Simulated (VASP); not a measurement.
Here is a VASP 6.6.1 calculation.

The input POSCAR:

```
ZrS2
1.0
    3.6913830000      0.0000000000      0.0000000000
   -1.8456915000      3.1968314531      0.0000000000
    0.0000000000      0.0000000000      6.0410770000
Zr S
1 2
Direct
    0.0000000000      0.0000000000      0.0000000000
    0.6666666667      0.3333333333      0.7620900000
    0.3333333333      0.6666666667      0.2379100000
```

INCAR.step1

```
  PREC = Accurate
  ENCUT = 550
  ISMEAR = -1
  SIGMA = 0.02
  LREAL = False
  LASPH = True
  NELM = 120
  NBANDS = 19
  GGA = PE
  ALGO = Normal
  EDIFF = 1E-5
  LWAVE = True
  LCHARG = False
  GGA_COMPAT = False
```

INCAR.step2

```
  PREC = Accurate
  ENCUT = 550
  EDIFF = 1E-6
  ISMEAR = -1
  SIGMA = 0.02
  LREAL = False
  LASPH = True
  NELM = 120
  ALGO = Normal
  ISIF = 2
  LWAVE = False
  LCHARG = False
  METAGGA = R2SCAN
  LMIXTAU = True
  NBANDS = 19
  ISTART = 1
  GGA_COMPAT = False
```

The input KPOINTS:

```
Automatic mesh
0
Gamma
  3 3 2
```

Potentials or basis: VASP PAW PBE potentials, release 64 (Zr_sv, S).

The run is started by

```console
$ cat potpaw_PBE.64/Zr_sv/POTCAR potpaw_PBE.64/S/POTCAR > POTCAR
$ cp INCAR.step1 INCAR
$ mpirun -np 1 vasp_std > vasp.out
$ cp INCAR.step2 INCAR
$ mpirun -np 1 vasp_std > vasp.out
```

Task: What does it give for the pressure?

Result: 0.5 GPa.

Task: Predict the largest force.

Result: 0.110 eV/Å.

Forces on the atoms (eV/Å):
```
Zr   0.000  0.000  0.000
S    0.000  0.000  0.110
S    0.000  0.000 -0.110
```

Caveat: the k points lie up to 0.66 Å⁻¹ apart; the PAW data sets were made with another functional, which shifts forces and pressure a little.

The r2SCAN single point behind this (3 atoms in its input) took 68 s on one MPI rank of Intel Xeon 8259CL. The host was shared with other jobs, which can slow a run.
